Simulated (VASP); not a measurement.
# TaTl3Ag3 (R3m) in VASP: single point with PBE

Aim: the single point of TaTl3Ag3 with PBE.

All numbers are computed with VASP 6.6.1; they aren't measurements. Logs are shortened: lines on timing, memory, paths and dates and some standing lists are left out, and cuts for length are marked.

## 1. The cell of the first run

Symmetry: R3m, No. 160, trigonal system. Conventional cell: a = 9.630 Å, b = 9.630 Å, c = 6.031 Å, α = 90.00°, β = 90.00°, γ = 120.00°. Within 3.7 Å of Ta (site symmetry 3m) lie 6 Ag at 2.78 to 3.15 Å and 3 Tl at 2.98 Å. Tl (site symmetry m) has 6 Ag at 2.83 to 3.24 Å and 2 Ta at 2.98 to 3.92 Å and 6 Tl at 3.58 to 3.80 Å within 4.0 Å. Ag (site symmetry m) has 2 Ta at 2.78 to 3.15 Å and 6 Tl at 2.83 to 3.24 Å and 4 Ag at 3.46 Å within 3.7 Å.

The cell was generated, and may not be a known phase.

## 2. Single point, PBE

INCAR

```
SYSTEM = TaTl3Ag3
ALGO = Normal
EDIFF = 1E-6
ENCUT = 500
GGA = PE
GGA_COMPAT = .False.
ISIF = 2
ISMEAR = 0
LASPH = .True.
LCHARG = .False.
LREAL = .False.
LWAVE = .False.
NBANDS = 50
NELM = 120
PREC = Accurate
SIGMA = 0.2
```

KPOINTS

```
k-points
0
Gamma
  3 3 3
  0 0 0
```

POSCAR

```
TaTl3Ag3
1.0
    4.8150557479      2.7799737322      2.0104975647
   -4.8150557479      2.7799737322      2.0104975647
    0.0000000000     -5.5599474644      2.0104975647
Ta Tl Ag
1 3 3
Direct
    0.6414688296      0.6414688296      0.6414688296
    0.1759810263      0.1759810263      0.5706385467
    0.5706385467      0.1759810263      0.1759810263
    0.1759810263      0.5706385467      0.1759810263
    0.6912274439      0.6912274439      0.1424756533
    0.1424756533      0.6912274439      0.6912274439
    0.6912274439      0.1424756533      0.6912274439
```

Potentials or basis: VASP PAW PBE potentials, release 64 (Ta_pv, Tl_d, Ag).

Run with:

```
$ cat potpaw_PBE.64/Ta_pv/POTCAR potpaw_PBE.64/Tl_d/POTCAR potpaw_PBE.64/Ag/POTCAR > POTCAR
$ mpirun -np 1 vasp_std > vasp.out
```

OUTCAR:

```text
SYSTEM = TaTl3Ag3
   EDIFF = 1E-6
   ENCUT = 500
   GGA = PE
   ISIF = 2
   ISMEAR = 0
   LASPH = .True.
   LREAL = .False.
   NELM = 120
   PREC = Accurate

 ion  position               nearest neighbor table
   1  0.641  0.641  0.641-   5 2.78   7 2.78   6 2.78   2 2.98   3 2.98   4 2.98   5 3.15   6 3.15
                             7 3.15
   2  0.176  0.176  0.571-   5 2.83   1 2.98   7 2.98   6 2.98   6 3.13   7 3.13   5 3.24   3 3.58
                             4 3.58   4 3.58   3 3.58   4 3.80   3 3.80
   3  0.571  0.176  0.176-   6 2.83   1 2.98   7 2.98   5 2.98   7 3.13   5 3.13   6 3.24   4 3.58
                             4 3.58   2 3.58   2 3.58   2 3.80   4 3.80
   4  0.176  0.571  0.176-   7 2.83   1 2.98   6 2.98   5 2.98   6 3.13   5 3.13   7 3.24   3 3.58
                             3 3.58   2 3.58   2 3.58   2 3.80   3 3.80
   5  0.691  0.691  0.142-   1 2.78   2 2.83   3 2.98   4 2.98   4 3.13   3 3.13   1 3.15   2 3.24
                             6 3.46   7 3.46   6 3.46   7 3.46
   6  0.142  0.691  0.691-   1 2.78   3 2.83   4 2.98   2 2.98   4 3.13   2 3.13   1 3.15   3 3.24
                             7 3.46   7 3.46   5 3.46   5 3.46
   7  0.691  0.142  0.691-   1 2.78   4 2.83   3 2.98   2 2.98   3 3.13   2 3.13   1 3.15   4 3.24
                             6 3.46   6 3.46   5 3.46   5 3.46

  LATTYP: Found a trigonal (rhomboedric) cell.
 ALAT       =     5.9122851982
 COS(alpha) =    -0.3265446855

  Lattice vectors:

 A1 = (   4.8150557479,   2.7799737322,   2.0104975647)
 A2 = (  -4.8150557479,   2.7799737322,   2.0104975647)
 A3 = (   0.0000000000,  -5.5599474644,   2.0104975647)

Analysis of symmetry for initial positions (statically):
=====================================================================
 Subroutine PRICEL returns:
 Original cell was already a primitive cell.

 Routine SETGRP: Setting up the symmetry group for a
 trigonal (rhombohedral) supercell.

 Subroutine GETGRP returns: Found  6 space group operations
 (whereof  6 operations were pure point group operations)
 out of a pool of 12 trial point group operations.

The static configuration has the point symmetry C_3v.

Analysis of symmetry for dynamics (positions and initial velocities):
=====================================================================
 Subroutine PRICEL returns:
 Original cell was already a primitive cell.

 Routine SETGRP: Setting up the symmetry group for a
 trigonal (rhombohedral) supercell.

 Subroutine GETGRP returns: Found  6 space group operations
 (whereof  6 operations were pure point group operations)
 out of a pool of 12 trial point group operations.

The dynamic configuration has the point symmetry C_3v.

 Subroutine INISYM returns: Found  6 space group operations
 (whereof  6 operations are pure point group operations),
 and found     1 'primitive' translations

----------------------------------------------------------------------------------------

                                     Primitive cell

  volume of cell :     161.4718

  direct lattice vectors                    reciprocal lattice vectors
     4.815055748  2.779973732  2.010497565     0.103840958  0.059952605  0.165796437
    -4.815055748  2.779973732  2.010497565    -0.103840958  0.059952605  0.165796437
     0.000000000 -5.559947464  2.010497565     0.000000000 -0.119905210  0.165796437

  length of vectors
     5.912285198  5.912285198  5.912285198     0.204611138  0.204611138  0.204611138

  position of ions in fractional coordinates (direct lattice)
     0.641468830  0.641468830  0.641468830
     0.175981026  0.175981026  0.570638547
     0.570638547  0.175981026  0.175981026
     0.175981026  0.570638547  0.175981026
     0.691227444  0.691227444  0.142475653
     0.142475653  0.691227444  0.691227444
     0.691227444  0.142475653  0.691227444

  ion indices of the primitive-cell ions
   primitive index   ion index
                 1           1
                 2           2
                 3           3
                 4           4
                 5           5
                 6           6
                 7           7

----------------------------------------------------------------------------------------

 KPOINTS: k-points

Automatic generation of k-mesh.
 Grid dimensions read from file:
 generate k-points for:    3    3    3

 Generating k-lattice:

  Cartesian coordinates                     Fractional coordinates (reciprocal lattice)
     0.034613653  0.019984202  0.055265479     0.333333333  0.000000000 -0.000000000
    -0.034613653  0.019984202  0.055265479     0.000000000  0.333333333 -0.000000000
     0.000000000 -0.039968403  0.055265479    -0.000000000 -0.000000000  0.333333333

  Length of vectors
     0.068203713  0.068203713  0.068203713

  Shift w.r.t. Gamma in fractional coordinates (k-lattice)
     0.000000000  0.000000000  0.000000000

 Subroutine IBZKPT returns following result:
 ===========================================

 Found      6 irreducible k-points:

 Following reciprocal coordinates:
            Coordinates               Weight
  0.000000  0.000000  0.000000      1.000000
  0.333333  0.000000  0.000000      6.000000
  0.333333  0.333333  0.000000      6.000000
 -0.333333  0.333333  0.000000      6.000000
  0.333333  0.333333  0.333333      2.000000
 -0.333333  0.333333  0.333333      6.000000
   k-points           NKPTS =      6   k-points in BZ     NKDIM =      6   number of bands    NBANDS=     50
   number of dos      NEDOS =    301   number of ions     NIONS =      7
   total plane-waves  NPLWV = 110592
   dimension x,y,z NGX =    48 NGY =   48 NGZ =   48
   dimension x,y,z NGXF=    96 NGYF=   96 NGZF=   96
   ions per type =               1   3   3
   NGX,Y,Z   is equivalent  to a cutoff of  13.50, 13.50, 13.50 a.u.
   NGXF,Y,Z  is equivalent  to a cutoff of  26.99, 26.99, 26.99 a.u.
 SYSTEM =  TaTl3Ag3
   PREC   = accura    normal or accurate (medium, high low for compatibility)
   ISTART =      0    job   : 0-new  1-cont  2-samecut
   ICHARG =      2    charge: 1-file 2-atom 10-const
   ISPIN  =      1    spin polarized calculation?
   LNONCOLLINEAR =      F non collinear calculations
   LSORBIT =      F    spin-orbit coupling
   LASPH  =      T    aspherical Exc in radial PAW
   ENCUT  =  500.0 eV  36.75 Ry    6.06 a.u.  10.78 10.78 10.78*2*pi/ulx,y,z
   NELM   =    120;   NELMIN=  2; NELMDL= -5     # of ELM steps
   EDIFF  = 0.1E-05   stopping-criterion for ELM
   LREAL  =      F    real-space projection
   EDIFFG = 0.1E-04   stopping-criterion for IOM
   NSW    =      0    number of steps for IOM
   IBRION =     -1    ionic relax: 0-MD 1-quasi-New 2-CG
   NFREE  =      0    steps in history (QN), initial steepest desc. (CG)
   ISIF   =      2    stress and relaxation
   ISYM   =      2    0-nonsym 1-usesym 2-fastsym
   POTIM  = 0.5000    time-step for ionic-motion
   TEBEG  =    0.0;   TEEND  =   0.0 temperature during run
   PSTRESS=    0.0 pullay stress
   NELECT =      83.0000    total number of electrons
   NUPDOWN=      -1.0000    fix difference up-down
   EMIN   =  10.00;   EMAX   =-10.00  energy-range for DOS
   EFERMI =   0.00;   METHOD = LEGACY
   ISMEAR =     0;   SIGMA  =   0.20  broadening in eV -4-tet -1-fermi 0-gaus
   EFERMI_NEDOS =   21; number of points for ismear=-14 and -15
   IALGO  =     38    algorithm
   IMIX   =      4    mixing-type and parameters
     AMIX     =   0.40;   BMIX     =  1.00
     AMIX_MAG =   1.60;   BMIX_MAG =  1.00
  volume/ion in A,a.u.               =      23.07       155.67
  Fermi-wavevector in a.u.,A,eV,Ry     =   1.311400  2.478187 23.398899  1.719771
  Thomas-Fermi vector in A             =   2.441864
   LORBIT       =      0    0 simple, 1 ext, 2 COOP (PROOUT), +10 PAW based schemes
   GGA     = PE    functional components
   LHFCALC =     F    Hartree Fock is set to
   AEXX    =    0.0000 exact exchange contribution
   IVDW    =     0    specifies the selected vdW correction
   LEPSILON=     F    determine dielectric tensor
   LRPA    =     F    only Hartree local field effects (RPA)
 non-spin polarized calculation
 Gauss-broadening in eV      SIGMA  =   0.20
  energy-cutoff  :      500.00
  volume of cell :      161.47
 maximum number of plane-waves:      4117
 NGX is ok and might be reduce to    48
   NGX = 21   NGY = 21   NGZ = 21

 number of electron      82.9999995 magnetization

 Free energy of the ion-electron system (eV)
  ---------------------------------------------------
  ext. energy  EPLUGINS =         0.00000000
  ---------------------------------------------------
  free energy    TOTEN  =       -23.09296243 eV

  energy without entropy =      -22.98922548  energy(sigma->0) =      -23.04109396

 E-fermi :   6.7321     XC(G=0): -10.9387

 val. band max:        6.7208755206   @ k =  -0.3333   0.3333   0.3333
 cond. band min:       6.7362230674   @ k =   0.0000   0.0000   0.0000
 fundamental gap:      0.0153475468
 Fermi energy:         6.7320797657

 k-point     1 :       0.0000    0.0000    0.0000
  band No.  band energies     occupation
      1     -28.4144      2.00000
      2     -28.2467      2.00000
      3     -28.2467      2.00000
      4      -4.9504      2.00000
      5      -4.9504      2.00000
      6      -4.8875      2.00000
[... 42 lines left out ...]
     49      10.6240      0.00000
     50      10.7387      0.00000

 k-point     2 :       0.3333    0.0000    0.0000
  band No.  band energies     occupation
      1     -28.4146      2.00000
      2     -28.2477      2.00000
      3     -28.2468      2.00000
      4      -4.9160      2.00000
      5      -4.9115      2.00000
      6      -4.8788      2.00000
[... 42 lines left out ...]
     49      10.4751      0.00000
     50      10.9860      0.00000

 k-point     3 :       0.3333    0.3333    0.0000
  band No.  band energies     occupation
      1     -28.4147      2.00000
      2     -28.2483      2.00000
      3     -28.2473      2.00000
      4      -4.9193      2.00000
      5      -4.8928      2.00000
      6      -4.8565      2.00000
[... 42 lines left out ...]
     49      10.5178      0.00000
     50      11.1952      0.00000

 k-point     4 :      -0.3333    0.3333    0.0000
  band No.  band energies     occupation
      1     -28.4147      2.00000
      2     -28.2483      2.00000
      3     -28.2473      2.00000
      4      -4.9428      2.00000
      5      -4.9305      2.00000
      6      -4.8807      2.00000
[... 42 lines left out ...]
     49      10.2237      0.00000
     50      10.9794      0.00000

 k-point     5 :       0.3333    0.3333    0.3333
  band No.  band energies     occupation
      1     -28.4148      2.00000
      2     -28.2483      2.00000
      3     -28.2483      2.00000
      4      -4.9283      2.00000
      5      -4.8752      2.00000
      6      -4.8752      2.00000
[... 42 lines left out ...]
     49      11.0865      0.00000
     50      11.1669      0.00000

 k-point     6 :      -0.3333    0.3333    0.3333
  band No.  band energies     occupation
      1     -28.4148      2.00000
      2     -28.2482      2.00000
      3     -28.2482      2.00000
      4      -4.9093      2.00000
      5      -4.9033      2.00000
      6      -4.8555      2.00000
[... 42 lines left out ...]
     49      11.5294      0.00000
     50      11.7608      0.00000

------------------------ aborting loop because EDIFF is reached ----------------------------------------

  FORCE on cell =-STRESS in cart. coord.  units (eV):
  Direction    XX          YY          ZZ          XY          YZ          ZX
  --------------------------------------------------------------------------------------
  -------------------------------------------------------------------------------------
  Total        0.3611487      0.3611487      0.2732844     -0.0000000      0.0000000      0.0000000
  in kB        3.5834378      3.5834378      2.7116185     -0.0000000      0.0000000      0.0000000
  external PRESSURE =       3.2928314 kB  Pullay stress =       0.0000000 kB

 VOLUME and BASIS-vectors are now :
 -----------------------------------------------------------------------------
  energy-cutoff  :      500.00
  volume of cell :      161.47
      direct lattice vectors                 reciprocal lattice vectors
     4.815055748  2.779973732  2.010497565     0.103840958  0.059952605  0.165796437
    -4.815055748  2.779973732  2.010497565    -0.103840958  0.059952605  0.165796437
     0.000000000 -5.559947464  2.010497565     0.000000000 -0.119905210  0.165796437

 POSITION                                       TOTAL-FORCE (eV/Angst)
 -----------------------------------------------------------------------------------
      0.00000      0.00000      3.86901         0.000000      0.000000     -0.006956
      0.00000     -2.19428      1.85489         0.000000      0.011657      0.016230
      1.90030      1.09714      1.85489        -0.010096     -0.005829      0.016230
     -1.90030      1.09714      1.85489         0.010096     -0.005829      0.016230
      0.00000      3.05103      3.06587         0.000000     -0.000582     -0.013911
     -2.64227     -1.52552      3.06587         0.000504      0.000291     -0.013911
      2.64227     -1.52552      3.06587        -0.000504      0.000291     -0.013911
 -----------------------------------------------------------------------------------
    total drift:                               -0.000000     -0.000000      0.000516

  FREE ENERGIE OF THE ION-ELECTRON SYSTEM (eV)
  ---------------------------------------------------
  free  energy   TOTEN  =       -23.0929624336 eV

  energy  without entropy=      -22.9892254783  energy(sigma->0) =      -23.04109396
```

Wall time 60 s (1 thread of Intel Xeon (Emerald Rapids), shared host); peak memory 0.35 GiB.

What came out:

* Free energy: -23.0930 eV
* Pressure: 0.3 GPa
* Largest force: 0.020 eV/Å
* Band gap on the k mesh: zero (an odd number of electrons rules out a gap without spin polarisation)

Forces in eV/Å, atoms in the order of the input:
```
Ta   0.000  0.000 -0.007
Tl   0.000  0.012  0.016
Tl  -0.010 -0.006  0.016
Tl   0.010 -0.006  0.016
Ag   0.000 -0.001 -0.014
Ag   0.001  0.000 -0.014
Ag  -0.001  0.000 -0.014
```

Stress tensor (GPa, compression positive):
```
0.36 0.00 0.00
0.00 0.36 0.00
0.00 0.00 0.27
```

Levels at points of the mesh, in eV from the Fermi level:
```
           k point  band 40  band 41  band 42  band 43  band 44  band 45
(0.00, 0.00, 0.00)    -1.01    -0.75    -0.75    -0.09     0.00     0.00
```

Caveat: the k points lie up to 0.43 Å⁻¹ apart, too coarse for converged energies and pressures of a metal; spin-orbit coupling is left out, which moves the levels of the heavy elements.
